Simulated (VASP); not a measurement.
# I (Fm-3m) in VASP: relaxation of cell and atoms with LDA

Aim: the relaxation of cell and atoms of I with LDA.

All numbers are computed with VASP 6.6.1; they aren't measurements. Logs are shortened: lines on timing, memory, paths and dates and some standing lists are left out, and cuts for length are marked.

## Step 1: The cell of the first run

Symmetry: Fm-3m, No. 225, cubic system. Conventional cell: a = 5.143 Å, b = 5.143 Å, c = 5.143 Å, α = 90.00°, β = 90.00°, γ = 90.00°. Within 4.8 Å of I (site symmetry m-3m) lie 12 I at 3.64 Å.

## Step 2: Relaxation of cell and atoms, LDA

Input file INCAR:

```
SYSTEM = I
ALGO     = Normal         ! electronic algorithm
EDIFF    = 1E-7           ! SCF threshold, eV
EDIFFG   = -0.005         ! ionic threshold
ENCUT    = 500            ! plane-wave cutoff, eV
GGA_COMPAT= .False.      
IBRION   = 2              ! ionic algorithm
ISIF     = 3              ! what is computed and relaxed
ISMEAR   = -1             ! smearing method
LASPH    = .True.         ! aspherical terms in the spheres
LCHARG   = .False.        ! write CHGCAR
LREAL    = .False.        ! projectors in reciprocal space
LWAVE    = .False.        ! write WAVECAR
NELM     = 120            ! most SCF steps
NELMIN   = 4            
NSW      = 60             ! ionic steps
PREC     = Accurate       ! precision mode
SIGMA    = 0.1            ! smearing width, eV
```

Input file KPOINTS:

```
k-points
0
Gamma
  13 13 13
  0 0 0
```

Input file POSCAR:

```
I
1.0
    0.0000000000      2.5712815907      2.5712815907
    2.5712815907      0.0000000000      2.5712815907
    2.5712815907      2.5712815907      0.0000000000
I
1
Direct
    0.0000000000      0.0000000000      0.0000000000
```

Potentials or basis: VASP PAW LDA potentials, release 64 (I).

On the command line:

```bash
> cat potpaw_LDA.64/I/POTCAR > POTCAR
> mpirun -np 1 vasp_std > vasp.out
```

OUTCAR:

```text
SYSTEM = I
   EDIFF = 1E-7
   EDIFFG = -0.005
   ENCUT = 500
   IBRION = 2
   ISIF = 3
   ISMEAR = -1
   LASPH = .True.
   LREAL = .False.
   NELM = 120
   NELMIN = 4
   NSW = 60
   PREC = Accurate

 ion  position               nearest neighbor table
   1  0.000  0.000  0.000-

  LATTYP: Found a face centered cubic cell.
 ALAT       =     5.1425631814

  Lattice vectors:

 A1 = (   0.0000000000,   2.5712815907,   2.5712815907)
 A2 = (   2.5712815907,   0.0000000000,   2.5712815907)
 A3 = (   2.5712815907,   2.5712815907,   0.0000000000)

Analysis of symmetry for initial positions (statically):
=====================================================================
 Subroutine PRICEL returns:
 Original cell was already a primitive cell.

 Routine SETGRP: Setting up the symmetry group for a
 face centered cubic supercell.

 Subroutine GETGRP returns: Found 48 space group operations
 (whereof 48 operations were pure point group operations)
 out of a pool of 48 trial point group operations.

The static configuration has the point symmetry O_h .

Analysis of symmetry for dynamics (positions and initial velocities):
=====================================================================
 Subroutine PRICEL returns:
 Original cell was already a primitive cell.

 Routine SETGRP: Setting up the symmetry group for a
 face centered cubic supercell.

 Subroutine GETGRP returns: Found 48 space group operations
 (whereof 48 operations were pure point group operations)
 out of a pool of 48 trial point group operations.

The dynamic configuration has the point symmetry O_h .

 Subroutine INISYM returns: Found 48 space group operations
 (whereof 48 operations are pure point group operations),
 and found     1 'primitive' translations

----------------------------------------------------------------------------------------

                                     Primitive cell

  volume of cell :      34.0000

  direct lattice vectors                    reciprocal lattice vectors
     0.000000000  2.571281591  2.571281591    -0.194455559  0.194455559  0.194455559
     2.571281591  0.000000000  2.571281591     0.194455559 -0.194455559  0.194455559
     2.571281591  2.571281591  0.000000000     0.194455559  0.194455559 -0.194455559

  length of vectors
     3.636341298  3.636341298  3.636341298     0.336806909  0.336806909  0.336806909

  position of ions in fractional coordinates (direct lattice)
     0.000000000  0.000000000  0.000000000

  ion indices of the primitive-cell ions
   primitive index   ion index
                 1           1

----------------------------------------------------------------------------------------

 KPOINTS: k-points

Automatic generation of k-mesh.
 Grid dimensions read from file:
 generate k-points for:   13   13   13

 Generating k-lattice:

  Cartesian coordinates                     Fractional coordinates (reciprocal lattice)
    -0.014958120  0.014958120  0.014958120     0.076923077  0.000000000  0.000000000
     0.014958120 -0.014958120  0.014958120     0.000000000  0.076923077  0.000000000
     0.014958120  0.014958120 -0.014958120     0.000000000  0.000000000  0.076923077

  Length of vectors
     0.025908224  0.025908224  0.025908224

  Shift w.r.t. Gamma in fractional coordinates (k-lattice)
     0.000000000  0.000000000  0.000000000

 Subroutine IBZKPT returns following result:
 ===========================================

 Found     84 irreducible k-points:

 Following reciprocal coordinates:
            Coordinates               Weight
  0.000000  0.000000  0.000000      1.000000
  0.076923  0.000000  0.000000      8.000000
  0.153846  0.000000  0.000000      8.000000
  0.230769  0.000000  0.000000      8.000000
  0.307692  0.000000  0.000000      8.000000
  0.384615  0.000000  0.000000      8.000000
[... 16 lines left out ...]
  0.384615  0.153846  0.000000     24.000000
  0.461538  0.153846  0.000000     24.000000
 [... further k-points ...]
   k-points           NKPTS =     84   k-points in BZ     NKDIM =     84   number of bands    NBANDS=      7
   number of dos      NEDOS =    301   number of ions     NIONS =      1
   total plane-waves  NPLWV =  21952
   dimension x,y,z NGX =    28 NGY =   28 NGZ =   28
   dimension x,y,z NGXF=    56 NGYF=   56 NGZF=   56
   ions per type =               1
   NGX,Y,Z   is equivalent  to a cutoff of  12.80, 12.80, 12.80 a.u.
   NGXF,Y,Z  is equivalent  to a cutoff of  25.60, 25.60, 25.60 a.u.
 SYSTEM =  I
   PREC   = accura    normal or accurate (medium, high low for compatibility)
   ISTART =      0    job   : 0-new  1-cont  2-samecut
   ICHARG =      2    charge: 1-file 2-atom 10-const
   ISPIN  =      1    spin polarized calculation?
   LNONCOLLINEAR =      F non collinear calculations
   LSORBIT =      F    spin-orbit coupling
   LASPH  =      T    aspherical Exc in radial PAW
   ENCUT  =  500.0 eV  36.75 Ry    6.06 a.u.   6.63  6.63  6.63*2*pi/ulx,y,z
   NELM   =    120;   NELMIN=  4; NELMDL= -5     # of ELM steps
   EDIFF  = 0.1E-06   stopping-criterion for ELM
   LREAL  =      F    real-space projection
   EDIFFG = -.5E-02   stopping-criterion for IOM
   NSW    =     60    number of steps for IOM
   IBRION =      2    ionic relax: 0-MD 1-quasi-New 2-CG
   NFREE  =      1    steps in history (QN), initial steepest desc. (CG)
   ISIF   =      3    stress and relaxation
   ISYM   =      2    0-nonsym 1-usesym 2-fastsym
   POTIM  = 0.5000    time-step for ionic-motion
   TEBEG  =    0.0;   TEEND  =   0.0 temperature during run
   PSTRESS=    0.0 pullay stress
   NELECT =       7.0000    total number of electrons
   NUPDOWN=      -1.0000    fix difference up-down
   EMIN   =  10.00;   EMAX   =-10.00  energy-range for DOS
   EFERMI =   0.00;   METHOD = LEGACY
   ISMEAR =    -1;   SIGMA  =   0.10  broadening in eV -4-tet -1-fermi 0-gaus
   EFERMI_NEDOS =   21; number of points for ismear=-14 and -15
   IALGO  =     38    algorithm
   IMIX   =      4    mixing-type and parameters
     AMIX     =   0.40;   BMIX     =  1.00
     AMIX_MAG =   1.60;   BMIX_MAG =  1.00
  volume/ion in A,a.u.               =      34.00       229.44
  Fermi-wavevector in a.u.,A,eV,Ry     =   0.966677  1.826754 12.714150  0.934464
  Thomas-Fermi vector in A             =   2.096498
   LORBIT       =      0    0 simple, 1 ext, 2 COOP (PROOUT), +10 PAW based schemes
   GGA     = CA    functional components
   LHFCALC =     F    Hartree Fock is set to
   AEXX    =    0.0000 exact exchange contribution
   IVDW    =     0    specifies the selected vdW correction
   LEPSILON=     F    determine dielectric tensor
   LRPA    =     F    only Hartree local field effects (RPA)
 conjugate gradient relaxation of ions
 non-spin polarized calculation
  energy-cutoff  :      500.00
  volume of cell :       34.00
 maximum number of plane-waves:       887
   NGX = 13   NGY = 13   NGZ = 13

--------------------------------------- Ionic step        1  -------------------------------------------

 number of electron       7.0000000 magnetization

 Free energy of the ion-electron system (eV)
  ---------------------------------------------------
  ext. energy  EPLUGINS =         0.00000000
  ---------------------------------------------------
  free energy    TOTEN  =        -1.68680623 eV

  energy without entropy =       -1.63853060  energy(sigma->0) =       -1.66266842

------------------------ aborting loop because EDIFF is reached ----------------------------------------

  FORCE on cell =-STRESS in cart. coord.  units (eV):
  Direction    XX          YY          ZZ          XY          YZ          ZX
  --------------------------------------------------------------------------------------
  -------------------------------------------------------------------------------------
  Total       -0.5715511     -0.5715511     -0.5715511      0.0000000      0.0000000     -0.0000000
  in kB      -26.9331229    -26.9331229    -26.9331229      0.0000000      0.0000000     -0.0000000
  external PRESSURE =     -26.9331229 kB  Pullay stress =       0.0000000 kB
[... 55 lines left out ...]
  energy  without entropy=       -1.6724999097  energy(sigma->0) =       -1.69323272

--------------------------------------- Ionic step        3  -------------------------------------------

 number of electron       7.0000000 magnetization

 Free energy of the ion-electron system (eV)
  ---------------------------------------------------
  ext. energy  EPLUGINS =         0.00000000
  ---------------------------------------------------
  free energy    TOTEN  =        -1.71414410 eV

  energy without entropy =       -1.67319140  energy(sigma->0) =       -1.69366775

 E-fermi :   5.9393     XC(G=0):  -9.9002

 val. band max:        5.9003650892   @ k =   0.3077   0.1538   0.0000
 cond. band min:       5.9594296338   @ k =  -0.0769   0.0769   0.0000
 fundamental gap:      0.0590645446
 Fermi energy:         5.9393241090

 k-point     1 :       0.0000    0.0000    0.0000
  band No.  band energies     occupation
      1      -8.3334      2.00000
      2       7.2015      0.00001
      3       7.2015      0.00001
      4       7.2015      0.00001
      5      13.7040      0.00000
      6      15.5633      0.00000
      7      15.5633      0.00000
[... 221 lines left out ...]
 k-point    24 :       0.4615    0.1538    0.0000
  band No.  band energies     occupation
      1      -6.4677      2.00000
      2       1.1901      2.00000
      3       5.1103      1.99950
      4       5.7741      1.67841
      5      12.6960      0.00000
      6      14.5988      0.00000
      7      16.3228      0.00000

 [... further k-points ...]

------------------------ aborting loop because EDIFF is reached ----------------------------------------

  FORCE on cell =-STRESS in cart. coord.  units (eV):
  Direction    XX          YY          ZZ          XY          YZ          ZX
  --------------------------------------------------------------------------------------
  -------------------------------------------------------------------------------------
  Total       -0.0010746     -0.0010746     -0.0010746      0.0000000      0.0000000      0.0000000
  in kB       -0.0554477     -0.0554477     -0.0554477      0.0000000      0.0000000      0.0000000
  external PRESSURE =      -0.0554477 kB  Pullay stress =       0.0000000 kB
[... 16 lines left out ...]
  FREE ENERGIE OF THE ION-ELECTRON SYSTEM (eV)
  ---------------------------------------------------
  free  energy   TOTEN  =        -1.7141441036 eV

  energy  without entropy=       -1.6731913966  energy(sigma->0) =       -1.69366775

 reached required accuracy - stopping structural energy minimisation
```

Run time: 89 s. Hardware: 1 thread of Intel Xeon (Emerald Rapids), shared host; peak memory 0.16 GiB.

Results:

* Free energy: -1.7141 eV
* Relaxed volume: 31.05 Å³/atom
* Relaxed cell: a = 3.528 Å, b = 3.528 Å, c = 3.528 Å, α = 60.00°, β = 60.00°, γ = 60.00°
* Space group after relaxing (to 0.1 Å): Fm-3m (No. 225)
* Energy gained by relaxing: 27.3 meV/atom
* Ionic steps: 3
* Pressure after relaxing: 0.0 GPa
* Band gap on the k mesh: zero (an odd number of electrons rules out a gap without spin polarisation)

The path:
| step | energy change (eV) | largest force (eV/Å) | pressure (GPa) | volume (Å³) |
| --- | --- | --- | --- | --- |
| 1 | 0.0000 | 0.0000 | -2.69 | 34.00 |
| 2 | -0.0272 | 0.0000 | -0.26 | 31.26 |
| 3 | -0.0273 | 0.0000 | -0.01 | 31.05 |

Final structure:
```cif
data_structure
_symmetry_space_group_name_H-M 'P 1'
_symmetry_Int_Tables_number 1
_cell_length_a 3.5280
_cell_length_b 3.5280
_cell_length_c 3.5280
_cell_angle_alpha 60.000
_cell_angle_beta 60.000
_cell_angle_gamma 60.000
_cell_volume 31.05
loop_
_atom_site_label
_atom_site_type_symbol
_atom_site_fract_x
_atom_site_fract_y
_atom_site_fract_z
_atom_site_occupancy
I1 I 0.00000 0.00000 0.00000 1
```

Caveat: spin-orbit coupling is left out, which moves the levels of the heavy elements; an odd number of electrons without spin polarisation forces a metal; a magnetic or distorted state may lie lower.

The gap in the log of VASP goes by the Fermi energy; the results here count the filled bands.